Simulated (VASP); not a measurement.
# H (Fm-3m) in VASP: a series of runs

H is run at these levels: PBE; tasks: electric field gradients.

All numbers are computed with VASP 6.6.1; they aren't measurements. Logs are shortened: lines on timing, memory, paths and dates and some standing lists are left out, and cuts for length are marked.

## Step 1: The cell of the first run

Symmetry: Fm-3m, No. 225, cubic system. The conventional cell has a = 2.253 Å, b = 2.253 Å, c = 2.253 Å, α = 90.00°, β = 90.00°, γ = 90.00°. H (site symmetry m-3m) has 12 H at 1.59 Å within 2.1 Å.

## Step 2: Electric field gradients, PBE (volume scaled by 0.96)

Input file INCAR:

```
SYSTEM = H
PREC = Accurate
ENCUT = 520
EDIFF = 1E-8
ISMEAR = -1
SIGMA = 0.05
LREAL = .False.
LASPH = .True.
NELM = 60
ALGO = Normal
ISIF = 2
LWAVE = .False.
LCHARG = .False.
GGA = PE
LEFG = .True.
NBANDS = 6
```

Input file KPOINTS:

```
Automatic mesh
0
Gamma
  20 20 20
  0 0 0
```

Input file POSCAR:

```
H
1.0
    0.0000000000      1.1264061985      1.1264061985
    1.1264061985      0.0000000000      1.1264061985
    1.1264061985      1.1264061985      0.0000000000
H
1
Direct
    0.0000000000      0.0000000000      0.0000000000
```

Potentials or basis: VASP PAW PBE potentials, release 64 (H).

Command:

```bash
$ cat potpaw_PBE.64/H/POTCAR > POTCAR
$ mpirun -np 1 vasp_std > vasp.out
```

OUTCAR:

```text
SYSTEM = H
   PREC = Accurate
   ENCUT = 520
   EDIFF = 1E-8
   ISMEAR = -1
   LREAL = .False.
   LASPH = .True.
   NELM = 60
   ISIF = 2
   GGA = PE

 ion  position               nearest neighbor table
   1  0.000  0.000  0.000-

  LATTYP: Found a face centered cubic cell.
 ALAT       =     2.2528123970

  Lattice vectors:

 A1 = (   0.0000000000,   1.1264061985,   1.1264061985)
 A2 = (   1.1264061985,   0.0000000000,   1.1264061985)
 A3 = (   1.1264061985,   1.1264061985,   0.0000000000)

Analysis of symmetry for initial positions (statically):
=====================================================================
 Subroutine PRICEL returns:
 Original cell was already a primitive cell.

 Routine SETGRP: Setting up the symmetry group for a
 face centered cubic supercell.

 Subroutine GETGRP returns: Found 48 space group operations
 (whereof 48 operations were pure point group operations)
 out of a pool of 48 trial point group operations.

The static configuration has the point symmetry O_h .

Analysis of symmetry for dynamics (positions and initial velocities):
=====================================================================
 Subroutine PRICEL returns:
 Original cell was already a primitive cell.

 Routine SETGRP: Setting up the symmetry group for a
 face centered cubic supercell.

 Subroutine GETGRP returns: Found 48 space group operations
 (whereof 48 operations were pure point group operations)
 out of a pool of 48 trial point group operations.

The dynamic configuration has the point symmetry O_h .

 Subroutine INISYM returns: Found 48 space group operations
 (whereof 48 operations are pure point group operations),
 and found     1 'primitive' translations

----------------------------------------------------------------------------------------

                                     Primitive cell

  volume of cell :       2.8583

  direct lattice vectors                    reciprocal lattice vectors
     0.000000000  1.126406199  1.126406199    -0.443889603  0.443889603  0.443889603
     1.126406199  0.000000000  1.126406199     0.443889603 -0.443889603  0.443889603
     1.126406199  1.126406199  0.000000000     0.443889603  0.443889603 -0.443889603

  length of vectors
     1.592978923  1.592978923  1.592978923     0.768839345  0.768839345  0.768839345

  position of ions in fractional coordinates (direct lattice)
     0.000000000  0.000000000  0.000000000

  ion indices of the primitive-cell ions
   primitive index   ion index
                 1           1

----------------------------------------------------------------------------------------

 KPOINTS: Automatic mesh

Automatic generation of k-mesh.
 Grid dimensions read from file:
 generate k-points for:   20   20   20

 Generating k-lattice:

  Cartesian coordinates                     Fractional coordinates (reciprocal lattice)
    -0.022194480  0.022194480  0.022194480     0.050000000  0.000000000  0.000000000
     0.022194480 -0.022194480  0.022194480     0.000000000  0.050000000  0.000000000
     0.022194480  0.022194480 -0.022194480     0.000000000  0.000000000  0.050000000

  Length of vectors
     0.038441967  0.038441967  0.038441967

  Shift w.r.t. Gamma in fractional coordinates (k-lattice)
     0.000000000  0.000000000  0.000000000

 Subroutine IBZKPT returns following result:
 ===========================================

 Found    256 irreducible k-points:

 Following reciprocal coordinates:
            Coordinates               Weight
  0.000000  0.000000  0.000000      1.000000
  0.050000  0.000000  0.000000      8.000000
  0.100000  0.000000  0.000000      8.000000
  0.150000  0.000000  0.000000      8.000000
  0.200000  0.000000  0.000000      8.000000
  0.250000  0.000000  0.000000      8.000000
[... 16 lines left out ...]
 -0.400000  0.050000  0.000000     24.000000
 -0.350000  0.050000  0.000000     24.000000
 [... further k-points ...]
   k-points           NKPTS =    256   k-points in BZ     NKDIM =    256   number of bands    NBANDS=      6
   number of dos      NEDOS =    301   number of ions     NIONS =      1
   total plane-waves  NPLWV =   1728
   dimension x,y,z NGX =    12 NGY =   12 NGZ =   12
   dimension x,y,z NGXF=    24 NGYF=   24 NGZF=   24
   ions per type =               1
   NGX,Y,Z   is equivalent  to a cutoff of  12.52, 12.52, 12.52 a.u.
   NGXF,Y,Z  is equivalent  to a cutoff of  25.05, 25.05, 25.05 a.u.
 SYSTEM =  H
   PREC   = accura    normal or accurate (medium, high low for compatibility)
   ISTART =      0    job   : 0-new  1-cont  2-samecut
   ICHARG =      2    charge: 1-file 2-atom 10-const
   ISPIN  =      1    spin polarized calculation?
   LNONCOLLINEAR =      F non collinear calculations
   LSORBIT =      F    spin-orbit coupling
   LASPH  =      T    aspherical Exc in radial PAW
   ENCUT  =  520.0 eV  38.22 Ry    6.18 a.u.   2.96  2.96  2.96*2*pi/ulx,y,z
   NELM   =     60;   NELMIN=  2; NELMDL= -5     # of ELM steps
   EDIFF  = 0.1E-07   stopping-criterion for ELM
   LREAL  =      F    real-space projection
   EDIFFG = 0.1E-06   stopping-criterion for IOM
   NSW    =      0    number of steps for IOM
   IBRION =     -1    ionic relax: 0-MD 1-quasi-New 2-CG
   NFREE  =      0    steps in history (QN), initial steepest desc. (CG)
   ISIF   =      2    stress and relaxation
   ISYM   =      2    0-nonsym 1-usesym 2-fastsym
   POTIM  = 0.5000    time-step for ionic-motion
   TEBEG  =    0.0;   TEEND  =   0.0 temperature during run
   PSTRESS=    0.0 pullay stress
   NELECT =       1.0000    total number of electrons
   NUPDOWN=      -1.0000    fix difference up-down
   EMIN   =  10.00;   EMAX   =-10.00  energy-range for DOS
   EFERMI =   0.00;   METHOD = LEGACY
   ISMEAR =    -1;   SIGMA  =   0.05  broadening in eV -4-tet -1-fermi 0-gaus
   EFERMI_NEDOS =   21; number of points for ismear=-14 and -15
   IALGO  =     38    algorithm
   IMIX   =      4    mixing-type and parameters
     AMIX     =   0.40;   BMIX     =  1.00
     AMIX_MAG =   1.60;   BMIX_MAG =  1.00
  volume/ion in A,a.u.               =       2.86        19.29
  Fermi-wavevector in a.u.,A,eV,Ry     =   1.153550  2.179894 18.104972  1.330678
  Thomas-Fermi vector in A             =   2.290193
   LORBIT       =      0    0 simple, 1 ext, 2 COOP (PROOUT), +10 PAW based schemes
   GGA     = PE    functional components
   LHFCALC =     F    Hartree Fock is set to
   AEXX    =    0.0000 exact exchange contribution
   IVDW    =     0    specifies the selected vdW correction
   LEPSILON=     F    determine dielectric tensor
   LRPA    =     F    only Hartree local field effects (RPA)
 non-spin polarized calculation
  energy-cutoff  :      520.00
  volume of cell :        2.86
 maximum number of plane-waves:        84
   NGX =  5   NGY =  5   NGZ =  5

 number of electron       1.0000000 magnetization

 Free energy of the ion-electron system (eV)
  ---------------------------------------------------
  ext. energy  EPLUGINS =         0.00000000
  ---------------------------------------------------
  free energy    TOTEN  =        -2.14420120 eV

  energy without entropy =       -2.14313511  energy(sigma->0) =       -2.14366815

 E-fermi :   3.2671     XC(G=0): -11.2507

 val. band max:        3.2421654425   @ k =   0.5000   0.1000   0.0500
 cond. band min:       3.3032422370   @ k =  -0.2500   0.3000   0.0500
 fundamental gap:      0.0610767944
 Fermi energy:         3.2671101784

 k-point     1 :       0.0000    0.0000    0.0000
  band No.  band energies     occupation
      1     -13.6815      2.00000
      2      60.2247      0.00000
      3      75.8957      0.00000
      4      75.8957      0.00000
      5      75.8957      0.00000
      6      79.2852      0.00000

 k-point     2 :       0.0500    0.0000    0.0000
  band No.  band energies     occupation
      1     -13.4655      2.00000
      2      58.7748      0.00000
      3      71.5454      0.00000
      4      74.3979      0.00000
      5      74.3979      0.00000
      6      79.3978      0.00000

 k-point     3 :       0.1000    0.0000    0.0000
  band No.  band energies     occupation
      1     -12.8181      2.00000
      2      54.5729      0.00000
      3      67.1771      0.00000
      4      72.3019      0.00000
      5      72.3019      0.00000
      6      81.4978      0.00000

 k-point     4 :       0.1500    0.0000    0.0000
  band No.  band energies     occupation
      1     -11.7412      2.00000
      2      48.6513      0.00000
      3      64.4307      0.00000
      4      70.5045      0.00000
      5      70.5045      0.00000
      6      84.0719      0.00000

 k-point     5 :       0.2000    0.0000    0.0000
  band No.  band energies     occupation
      1     -10.2381      2.00000
      2      42.2343      0.00000
      3      62.5769      0.00000
      4      69.1022      0.00000
      5      69.1022      0.00000
      6      84.4085      0.00000

 k-point     6 :       0.2500    0.0000    0.0000
  band No.  band energies     occupation
      1      -8.3167      2.00000
      2      35.8874      0.00000
      3      61.2382      0.00000
      4      68.1134      0.00000
      5      68.1134      0.00000
      6      81.8674      0.00000

 k-point     7 :       0.3000    0.0000    0.0000
  band No.  band energies     occupation
      1      -5.9898      2.00000
      2      29.8405      0.00000
      3      60.2802      0.00000
      4      67.5388      0.00000
      5      67.5388      0.00000
      6      79.1230      0.00000

 k-point     8 :       0.3500    0.0000    0.0000
  band No.  band energies     occupation
      1      -3.2883      2.00000
      2      24.2029      0.00000
      3      59.6306      0.00000
      4      67.3612      0.00000
      5      67.3612      0.00000
      6      76.7985      0.00000
[... 91 lines left out ...]
 k-point    19 :       0.4000    0.0500    0.0000
  band No.  band energies     occupation
      1      -1.1282      2.00000
      2      20.9092      0.00000
      3      57.1861      0.00000
      4      63.9946      0.00000
      5      68.6643      0.00000
      6      72.4796      0.00000

 k-point    20 :       0.4500    0.0500    0.0000
  band No.  band energies     occupation
      1       1.9277      2.00000
      2      16.3014      0.00000
      3      56.8014      0.00000
      4      64.5930      0.00000
      5      67.1643      0.00000
      6      72.1255      0.00000

 k-point    21 :       0.5000    0.0500    0.0000
  band No.  band energies     occupation
      1       4.3037      0.00000
      2      13.2165      0.00000
      3      56.4938      0.00000
      4      65.5911      0.00000
      5      66.3084      0.00000
      6      71.8465      0.00000

 k-point    22 :      -0.4500    0.0500    0.0000
  band No.  band energies     occupation
      1       3.7102      0.00028
      2      13.9516      0.00000
      3      56.2465      0.00000
      4      66.0175      0.00000
      5      66.9403      0.00000
      6      71.8331      0.00000

 k-point    23 :      -0.4000    0.0500    0.0000
  band No.  band energies     occupation
      1       0.9176      2.00000
      2      17.7354      0.00000
      3      56.1124      0.00000
      4      66.1158      0.00000
      5      68.5028      0.00000
      6      72.3598      0.00000

 k-point    24 :      -0.3500    0.0500    0.0000
  band No.  band energies     occupation
      1      -2.1287      2.00000
      2      22.6123      0.00000
      3      56.1786      0.00000
      4      66.4415      0.00000
      5      69.9141      0.00000
      6      73.6093      0.00000

 [... further k-points ...]
[... 5 lines left out ...]
  --------------------------------------------------------------------------------------
  -------------------------------------------------------------------------------------
  Total        0.0703734      0.0703734      0.0703734      0.0000000     -0.0000000      0.0000000
  in kB       39.4460904     39.4460904     39.4460904      0.0000000     -0.0000000      0.0000000
  external PRESSURE =      39.4460904 kB  Pullay stress =       0.0000000 kB

 VOLUME and BASIS-vectors are now :
 -----------------------------------------------------------------------------
  energy-cutoff  :      520.00
  volume of cell :        2.86
      direct lattice vectors                 reciprocal lattice vectors
     0.000000000  1.126406199  1.126406199    -0.443889603  0.443889603  0.443889603
     1.126406199  0.000000000  1.126406199     0.443889603 -0.443889603  0.443889603
     1.126406199  1.126406199  0.000000000     0.443889603  0.443889603 -0.443889603

 POSITION                                       TOTAL-FORCE (eV/Angst)
 -----------------------------------------------------------------------------------
      0.00000      0.00000      0.00000         0.000000     -0.000000      0.000000
 -----------------------------------------------------------------------------------
    total drift:                               -0.000000     -0.000000     -0.000000

  FREE ENERGIE OF THE ION-ELECTRON SYSTEM (eV)
  ---------------------------------------------------
  free  energy   TOTEN  =        -2.1442011986 eV

  energy  without entropy=       -2.1431351108  energy(sigma->0) =       -2.14366815

 Electric field gradients (V/A^2)
---------------------------------------------------------------------
 ion       V_xx      V_yy      V_zz      V_xy      V_xz      V_yz
---------------------------------------------------------------------
   1      -0.000    -0.000    -0.000    -0.001    -0.001    -0.001
---------------------------------------------------------------------

 Electric field gradients after diagonalization (V/A^2)
 (convention: |V_zz| > |V_xx| > |V_yy|)
----------------------------------------------------------------------
 ion       V_xx      V_yy      V_zz     asymmetry (V_yy - V_xx)/ V_zz
----------------------------------------------------------------------
   1       0.001     0.001    -0.001       0.000
----------------------------------------------------------------------

           NMR quadrupolar parameters

 Cq : quadrupolar parameter    Cq=e*Q*V_zz/h
 eta: asymmetry parameters     (V_yy - V_xx)/ V_zz
 Q  : nuclear electric quadrupole moment in mb (millibarn)
----------------------------------------------------------------------
 ion       Cq(MHz)       eta       Q (mb)
----------------------------------------------------------------------
   1      -0.000       0.000       1.000
----------------------------------------------------------------------
```

Wall time 2.1 s (1 thread of Intel Xeon 6975P-C, shared host); peak memory 0.1 GiB.

What came out:

```yaml
Free_energy: -2.1442 eV
Pressure: 3.9 GPa
```

Levels at points of the mesh, in eV from the Fermi level:
```
           k point  band 1  band 2
(0.00, 0.00, 0.00)  -16.95   56.96
(0.50, 0.00, 0.00)    1.08    9.48
(0.50, 0.50, 0.00)    7.67   16.22
```

Caveat: without QUAD_EFG the Cq values of the log hold for a quadrupole moment of 1 mb, not for the nuclei.

[end of part 1 of 2]
